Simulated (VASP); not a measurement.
A run of VASP 6.6.1:

The input INCAR:

```
SYSTEM = Ti12SiB24
  PREC = Accurate
  ENCUT = 420
  EDIFF = 1E-6
  ISMEAR = 1
  SIGMA = 0.1
  LREAL = Auto
  LASPH = .True.
  NELM = 120
  ALGO = Normal
  ISIF = 2
  LWAVE = .False.
  LCHARG = .False.
  GGA = PE
  NBANDS = 134
  GGA_COMPAT = .False.
```

The input KPOINTS:

```
regular mesh
0
Gamma
  1 1 1
  0 0 0
```

File POSCAR:

```
Ti12SiB24
1.0
    6.0635047200      0.0000000600      0.0000000000
   -4.5476286100      7.8767236400      0.0000000000
    0.0000000000      0.0000000000      6.4483601600
Ti B Si
12 24 1
Direct
    0.0160306601      0.0078479253      0.0029351569
    0.0049726534      0.0003272905      0.4938958098
    0.0858147010      0.3848190769     -0.0320787860
   -0.0008968794      0.3276893617      0.5170551354
   -0.0127518616      0.6563292104      0.0018400160
    0.0018023130      0.6671477132      0.4873249885
    0.4123738401     -0.0568858149     -0.0360714721
    0.5091861328      0.0028074656      0.5146215835
    0.4966968769      0.3190342517      0.0076873444
    0.5046679499      0.3316207008      0.4921707444
    0.5159813750      0.6733325804     -0.0025342052
    0.5029036169      0.6627409385      0.4902405215
    0.1726289061      0.2239225546      0.2616346509
    0.3339217046      0.1086511219      0.2600845242
    0.1713510427      0.2222089228      0.7516535544
    0.3358148786      0.1085389861      0.7509549682
    0.1727655961      0.5558363916      0.2548179515
    0.3473907517      0.4483824436      0.2493679852
    0.1746524645      0.5595618872      0.7227641875
    0.3546371023      0.4525839455      0.7306436877
    0.1574827426      0.8831408888      0.2505161904
    0.3320970547      0.7773196101      0.2556626527
    0.1479549597      0.8774294274      0.7283655461
    0.3307857012      0.7702750664      0.7185985028
    0.6635071023      0.2207031010      0.2922324293
    0.8451646069      0.1139335868      0.3036834552
    0.6684356172      0.2187402963      0.7549673426
    0.8387278128      0.1110895794      0.7493658888
    0.6704376030      0.5523674541      0.2517015861
    0.8438431092      0.4460145584      0.2537112437
    0.6736497720      0.5552395155      0.7421113199
    0.8478741873      0.4502967982      0.7449899098
    0.6602202486      0.8894660620      0.2496738279
    0.8341056738      0.7799121773      0.2497140935
    0.6559459691      0.8793313510      0.7416043560
    0.8296462893      0.7751419928      0.7417558422
   -0.2436872561      0.1557657125      0.0429045043
```

Potentials or basis: VASP PAW PBE potentials, release 64 (Ti_sv, B, Si).

The run is started by

```console
$ cat potpaw_PBE.64/Ti_sv/POTCAR potpaw_PBE.64/B/POTCAR potpaw_PBE.64/Si/POTCAR > POTCAR
$ mpirun -np 1 vasp_gam > vasp.out
```

Hardware: 1 thread of Intel Xeon 8481C, on a shared host.

Q: How long does it take, and how much memory?

A: It took 4.7 min on 1 thread of Intel Xeon 8481C, on a shared host, peak memory 0.33 GiB. Counts: scf iterations 25, k points 1.
